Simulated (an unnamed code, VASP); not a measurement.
**Two plane-wave programs on TiTe**

```
Ti Te
1.0
     3.55697    0.00000    0.00000
     0.00000    3.55697    0.00000
     0.00000    0.00000    3.55697
Ti Te
1 1
Direct
  0.00000 0.00000 0.00000
  0.50000 0.50000 0.50000
```

Alike in both runs: task single point; functional PBE; k mesh 7 × 7 × 7; occupations fermi-dirac, width 0.05 eV; no spin polarisation.

|  | VASP | unnamed code |
| --- | --- | --- |
| version | VASP 6.6.1 | unnamed code |
| potentials or method | VASP PAW PBE potentials, release 64 (Ti_sv, Te) | unnamed-code PAW |
| plane-wave cutoff (eV) | 500 | 420 |
| valence electrons in the cell | 18 | 28 |

|  | VASP | unnamed code | unnamed code less VASP |
| --- | --- | --- | --- |
| gap on the k mesh at the Fermi level (eV) | none | none | - |
| pressure (GPa) | -8.2 | -8.2 | 0.00 |

A gap of «none» marks a metal or a gap that the smearing closes. VASP's potentials hold 18 valence electrons a cell and the unnamed code's 28, so a difference there can come from the potentials and not from the codes.

Spin-orbit coupling is off throughout.

Run times:

|  | VASP | unnamed code |
| --- | --- | --- |
| wall time | not given | 1.2 s |
| run on | 1 core | 2 threads |
| processor | Intel Xeon 8259CL | Arm Neoverse V1 |
| launch command | `mpirun -np 1 vasp_std > vasp.out` | `dft run input.yaml --threads 2 --pin off --max-ram 5632MiB --backend cpu --events-out ev --progress --plain --runs-dir out` |

Each run was timed once on a shared host, so it is rough. A run may also have computed things that aren't shown. The unnamed code was a development build. These times show the scale of the cost.
